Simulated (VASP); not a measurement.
# TaCl3F in VASP: single point with PBE

Aim: the single point of TaCl3F with PBE.

Everything below comes from runs of VASP 6.6.1. Logs are shortened: lines on timing, memory, paths and dates and some standing lists are left out, and cuts for length are marked.

### Step 1. The cell of the first run

The typed cell holds 5 atoms: a = 7.412 Å, b = 7.412 Å, c = 4.151 Å, α = 73.74°, β = 73.74°, γ = 32.52°.

The cell was generated, and may not be a known phase.

### Step 2. Single point, PBE

INCAR reads:

```
SYSTEM = TaCl3F
PREC = Accurate
ENCUT = 600
EDIFF = 1E-6
ISMEAR = 0
SIGMA = 0.15
LREAL = .False.
LASPH = .True.
NELM = 120
ALGO = Normal
ISIF = 2
LWAVE = .False.
LCHARG = .False.
GGA = PE
NBANDS = 28
GGA_COMPAT = .False.
```

KPOINTS reads:

```
Automatic mesh
0
Gamma
  3 3 3
  0 0 0
```

POSCAR reads:

```
TaCl3F
1.0
    0.0000000000      2.9349951121      6.8062708875
    2.9348223091      0.0000000000      6.8062708875
    2.9348223091      2.9349951121      0.0000000000
Ta Cl F
1 3 1
Direct
    0.3939738083      0.3939738083      0.6060261917
    0.2993575936      0.2993575936      0.2006424064
    0.7993575936      0.7993575936      0.7006424064
    0.5592068974      0.5592068974      0.4407931026
    0.9480915071      0.9480915071      0.0519084929
```

Potentials or basis: VASP PAW PBE potentials, release 64 (Ta_pv, Cl, F).

Started as:

```console
$ cat potpaw_PBE.64/Ta_pv/POTCAR potpaw_PBE.64/Cl/POTCAR potpaw_PBE.64/F/POTCAR > POTCAR
$ mpirun -np 1 vasp_std > vasp.out
```

OUTCAR:

```text
SYSTEM = TaCl3F
   PREC = Accurate
   ENCUT = 600
   EDIFF = 1E-6
   ISMEAR = 0
   LREAL = .False.
   LASPH = .True.
   NELM = 120
   ISIF = 2
   GGA = PE

 ion  position               nearest neighbor table
   1  0.394  0.394  0.606-   4 2.25   2 2.44   2 2.44   3 2.44   3 2.44
   2  0.299  0.299  0.201-   1 2.44   1 2.44
   3  0.799  0.799  0.701-   1 2.44   1 2.44
   4  0.559  0.559  0.441-   1 2.25
   5  0.948  0.948  0.052-

  LATTYP: Found a face centered orthorhombic cell.
 ALAT       =     5.8696446182
 B/A-ratio  =     1.0000588802
 C/A-ratio  =     2.3191424116

  Lattice vectors:

 A1 = (   0.0000000000,   2.9349951121,   6.8062708875)
 A2 = (   2.9348223091,   0.0000000000,   6.8062708875)
 A3 = (   2.9348223091,   2.9349951121,   0.0000000000)

Analysis of symmetry for initial positions (statically):
=====================================================================
 Subroutine PRICEL returns:
 Original cell was already a primitive cell.

 Routine SETGRP: Setting up the symmetry group for a
 face centered orthorhombic supercell.

 Subroutine GETGRP returns: Found  4 space group operations
 (whereof  4 operations were pure point group operations)
 out of a pool of  8 trial point group operations.

The static configuration has the point symmetry C_2v.

Analysis of symmetry for dynamics (positions and initial velocities):
=====================================================================
 Subroutine PRICEL returns:
 Original cell was already a primitive cell.

 Routine SETGRP: Setting up the symmetry group for a
 face centered orthorhombic supercell.

 Subroutine GETGRP returns: Found  4 space group operations
 (whereof  4 operations were pure point group operations)
 out of a pool of  8 trial point group operations.

The dynamic configuration has the point symmetry C_2v.

 Subroutine INISYM returns: Found  4 space group operations
 (whereof  4 operations are pure point group operations),
 and found     1 'primitive' translations

----------------------------------------------------------------------------------------

                                     Primitive cell

  volume of cell :     117.2542

  direct lattice vectors                    reciprocal lattice vectors
     0.000000000  2.934995112  6.806270888    -0.170368066  0.170358035  0.073461666
     2.934822309  0.000000000  6.806270888     0.170368066 -0.170358035  0.073461666
     2.934822309  2.934995112  0.000000000     0.170368066  0.170358035 -0.073461666

  length of vectors
     7.412119785  7.412051361  4.150587705     0.251880437  0.251880437  0.251880437

  position of ions in fractional coordinates (direct lattice)
     0.393973808  0.393973808  0.606026192
     0.299357594  0.299357594  0.200642406
     0.799357594  0.799357594  0.700642406
     0.559206897  0.559206897  0.440793103
     0.948091507  0.948091507  0.051908493

  ion indices of the primitive-cell ions
   primitive index   ion index
                 1           1
                 2           2
                 3           3
                 4           4
                 5           5

----------------------------------------------------------------------------------------

 KPOINTS: Automatic mesh

Automatic generation of k-mesh.
 Grid dimensions read from file:
 generate k-points for:    3    3    3

 Generating k-lattice:

  Cartesian coordinates                     Fractional coordinates (reciprocal lattice)
    -0.056789355  0.056786012  0.024487222     0.333333333 -0.000000000  0.000000000
     0.056789355 -0.056786012  0.024487222    -0.000000000  0.333333333  0.000000000
     0.056789355  0.056786012 -0.024487222     0.000000000  0.000000000  0.333333333

  Length of vectors
     0.083960146  0.083960146  0.083960146

  Shift w.r.t. Gamma in fractional coordinates (k-lattice)
     0.000000000  0.000000000  0.000000000

 Subroutine IBZKPT returns following result:
 ===========================================

 Found      8 irreducible k-points:

 Following reciprocal coordinates:
            Coordinates               Weight
  0.000000  0.000000  0.000000      1.000000
  0.333333 -0.000000 -0.000000      8.000000
  0.333333  0.333333  0.000000      2.000000
 -0.333333  0.333333  0.000000      4.000000
  0.333333  0.000000  0.333333      2.000000
 -0.333333  0.000000  0.333333      4.000000
  0.000000  0.333333  0.333333      2.000000
 -0.333333  0.333333  0.333333      4.000000
   k-points           NKPTS =      8   k-points in BZ     NKDIM =      8   number of bands    NBANDS=     28
   number of dos      NEDOS =    301   number of ions     NIONS =      5
   total plane-waves  NPLWV = 129600
   dimension x,y,z NGX =    60 NGY =   60 NGZ =   36
   dimension x,y,z NGXF=   120 NGYF=  120 NGZF=   72
   ions per type =               1   3   1
   NGX,Y,Z   is equivalent  to a cutoff of  13.46, 13.46, 14.42 a.u.
   NGXF,Y,Z  is equivalent  to a cutoff of  26.91, 26.91, 28.84 a.u.
 SYSTEM =  TaCl3F
   PREC   = accura    normal or accurate (medium, high low for compatibility)
   ISTART =      0    job   : 0-new  1-cont  2-samecut
   ICHARG =      2    charge: 1-file 2-atom 10-const
   ISPIN  =      1    spin polarized calculation?
   LNONCOLLINEAR =      F non collinear calculations
   LSORBIT =      F    spin-orbit coupling
   LASPH  =      T    aspherical Exc in radial PAW
   ENCUT  =  600.0 eV  44.10 Ry    6.64 a.u.  14.80 14.80  8.29*2*pi/ulx,y,z
   NELM   =    120;   NELMIN=  2; NELMDL= -5     # of ELM steps
   EDIFF  = 0.1E-05   stopping-criterion for ELM
   LREAL  =      F    real-space projection
   EDIFFG = 0.1E-04   stopping-criterion for IOM
   NSW    =      0    number of steps for IOM
   IBRION =     -1    ionic relax: 0-MD 1-quasi-New 2-CG
   NFREE  =      0    steps in history (QN), initial steepest desc. (CG)
   ISIF   =      2    stress and relaxation
   ISYM   =      2    0-nonsym 1-usesym 2-fastsym
   POTIM  = 0.5000    time-step for ionic-motion
   TEBEG  =    0.0;   TEEND  =   0.0 temperature during run
   PSTRESS=    0.0 pullay stress
   NELECT =      39.0000    total number of electrons
   NUPDOWN=      -1.0000    fix difference up-down
   EMIN   =  10.00;   EMAX   =-10.00  energy-range for DOS
   EFERMI =   0.00;   METHOD = LEGACY
   ISMEAR =     0;   SIGMA  =   0.15  broadening in eV -4-tet -1-fermi 0-gaus
   EFERMI_NEDOS =   21; number of points for ismear=-14 and -15
   IALGO  =     38    algorithm
   IMIX   =      4    mixing-type and parameters
     AMIX     =   0.40;   BMIX     =  1.00
     AMIX_MAG =   1.60;   BMIX_MAG =  1.00
  volume/ion in A,a.u.               =      23.45       158.25
  Fermi-wavevector in a.u.,A,eV,Ry     =   1.134280  2.143478 17.505131  1.286591
  Thomas-Fermi vector in A             =   2.270984
   LORBIT       =      0    0 simple, 1 ext, 2 COOP (PROOUT), +10 PAW based schemes
   GGA     = PE    functional components
   LHFCALC =     F    Hartree Fock is set to
   AEXX    =    0.0000 exact exchange contribution
   IVDW    =     0    specifies the selected vdW correction
   LEPSILON=     F    determine dielectric tensor
   LRPA    =     F    only Hartree local field effects (RPA)
 non-spin polarized calculation
 Gauss-broadening in eV      SIGMA  =   0.15
  energy-cutoff  :      600.00
  volume of cell :      117.25
 maximum number of plane-waves:      3947
   NGX = 29   NGY = 29   NGZ = 17

 number of electron      39.0000003 magnetization

 Free energy of the ion-electron system (eV)
  ---------------------------------------------------
  ext. energy  EPLUGINS =         0.00000000
  ---------------------------------------------------
  free energy    TOTEN  =       -24.07048285 eV

  energy without entropy =      -24.02993882  energy(sigma->0) =      -24.05021083

 E-fermi :   2.3884     XC(G=0):  -8.5090

 val. band max:        2.3193546363   @ k =   0.3333   0.0000   0.3333
 cond. band min:       2.4896697745   @ k =  -0.3333   0.3333   0.0000
 fundamental gap:      0.1703151382
 Fermi energy:         2.3884186113

 k-point     1 :       0.0000    0.0000    0.0000
  band No.  band energies     occupation
      1     -34.5376      2.00000
      2     -34.4987      2.00000
      3     -34.4987      2.00000
      4     -19.0933      2.00000
      5     -15.4793      2.00000
      6     -13.7909      2.00000
[... 20 lines left out ...]
     27       9.5628      0.00000
     28      10.4460      0.00000

 k-point     2 :       0.3333   -0.0000   -0.0000
  band No.  band energies     occupation
      1     -34.5353      2.00000
      2     -34.5156      2.00000
      3     -34.4979      2.00000
      4     -19.0665      2.00000
      5     -15.0813      2.00000
      6     -14.2175      2.00000
[... 20 lines left out ...]
     27       9.7966      0.00000
     28      10.4593      0.00000

 k-point     3 :       0.3333    0.3333    0.0000
  band No.  band energies     occupation
      1     -34.5376      2.00000
      2     -34.4987      2.00000
      3     -34.4987      2.00000
      4     -19.0931      2.00000
      5     -15.4697      2.00000
      6     -13.7910      2.00000
[... 20 lines left out ...]
     27       9.4908      0.00000
     28      10.0273      0.00000

 k-point     4 :      -0.3333    0.3333    0.0000
  band No.  band energies     occupation
      1     -34.5353      2.00000
      2     -34.5156      2.00000
      3     -34.4979      2.00000
      4     -19.0665      2.00000
      5     -15.0723      2.00000
      6     -14.2219      2.00000
[... 20 lines left out ...]
     27       9.8752      0.00000
     28      10.3417      0.00000

 k-point     5 :       0.3333    0.0000    0.3333
  band No.  band energies     occupation
      1     -34.5331      2.00000
      2     -34.5149      2.00000
      3     -34.5144      2.00000
      4     -19.0556      2.00000
      5     -14.7966      2.00000
      6     -14.3461      2.00000
[... 20 lines left out ...]
     27       9.9675      0.00000
     28      10.4971      0.00000

 k-point     6 :      -0.3333    0.0000    0.3333
  band No.  band energies     occupation
      1     -34.5331      2.00000
      2     -34.5149      2.00000
      3     -34.5144      2.00000
      4     -19.0555      2.00000
      5     -14.7906      2.00000
      6     -14.3464      2.00000
[... 20 lines left out ...]
     27      10.0497      0.00000
     28      10.6126      0.00000

 k-point     7 :       0.0000    0.3333    0.3333
  band No.  band energies     occupation
      1     -34.5331      2.00000
      2     -34.5149      2.00000
      3     -34.5144      2.00000
      4     -19.0556      2.00000
      5     -14.7963      2.00000
      6     -14.3464      2.00000
[... 20 lines left out ...]
     27       9.9676      0.00000
     28      10.4969      0.00000

 k-point     8 :      -0.3333    0.3333    0.3333
  band No.  band energies     occupation
      1     -34.5331      2.00000
      2     -34.5148      2.00000
      3     -34.5144      2.00000
      4     -19.0555      2.00000
      5     -14.7908      2.00000
      6     -14.3461      2.00000
[... 20 lines left out ...]
     27      10.0496      0.00000
     28      10.6129      0.00000

------------------------ aborting loop because EDIFF is reached ----------------------------------------

  FORCE on cell =-STRESS in cart. coord.  units (eV):
  Direction    XX          YY          ZZ          XY          YZ          ZX
  --------------------------------------------------------------------------------------
  -------------------------------------------------------------------------------------
  Total       -0.0200440     -0.0220698      0.2407665      0.0000000      0.0000000      0.0000000
  in kB       -0.2738840     -0.3015645      3.2898663      0.0000000      0.0000000      0.0000000
  external PRESSURE =       0.9048060 kB  Pullay stress =       0.0000000 kB

 VOLUME and BASIS-vectors are now :
 -----------------------------------------------------------------------------
  energy-cutoff  :      600.00
  volume of cell :      117.25
      direct lattice vectors                 reciprocal lattice vectors
     0.000000000  2.934995112  6.806270888    -0.170368066  0.170358035  0.073461666
     2.934822309  0.000000000  6.806270888     0.170368066 -0.170358035  0.073461666
     2.934822309  2.934995112  0.000000000     0.170368066  0.170358035 -0.073461666

 POSITION                                       TOTAL-FORCE (eV/Angst)
 -----------------------------------------------------------------------------------
      2.93482      2.93500      5.36298         0.000000      0.000000      0.061289
      1.46741      1.46750      4.07502         0.000000     -0.000000     -0.025214
      4.40223      4.40249     10.88129        -0.000000      0.000000     -0.025214
      2.93482      2.93500      7.61223         0.000000      0.000000     -0.011262
      2.93482      2.93500     12.90594         0.000000      0.000000      0.000401
 -----------------------------------------------------------------------------------
    total drift:                               -0.000031     -0.000031     -0.000387

  FREE ENERGIE OF THE ION-ELECTRON SYSTEM (eV)
  ---------------------------------------------------
  free  energy   TOTEN  =       -24.0704828500 eV

  energy  without entropy=      -24.0299388192  energy(sigma->0) =      -24.05021083
```

Run time: 56 s. Hardware: 1 thread of Intel Xeon 8481C, shared host; peak memory 0.35 GiB.

What came out:

| Item | Value |
| --- | --- |
| Free energy | -24.0705 eV |
| Pressure | 0.1 GPa |
| Largest force | 0.061 eV/Å |
| Band gap on the k mesh | zero (an odd number of electrons rules out a gap without spin polarisation) |

Forces in eV/Å, atoms in the order of the input:
```
Ta   0.000  0.000  0.061
Cl   0.000  0.000 -0.025
Cl   0.000  0.000 -0.025
Cl   0.000  0.000 -0.011
F    0.000  0.000  0.000
```

Levels at points of the mesh, in eV from the Fermi level:
| k point | band 18 | band 19 | band 20 | band 21 | band 22 | band 23 |
| --- | --- | --- | --- | --- | --- | --- |
| (0.00, 0.00, 0.00) | -2.54 | -2.54 | -0.67 | 0.95 | 2.02 | 2.02 |

Caveat: the k points lie up to 0.53 Å⁻¹ apart, too coarse for converged energies and pressures of a metal; spin-orbit coupling is left out, which moves the levels of the heavy elements; an odd number of electrons without spin polarisation forces a metal; a magnetic or distorted state may lie lower.

The gap in the log of VASP goes by the Fermi energy; the results here count the filled bands.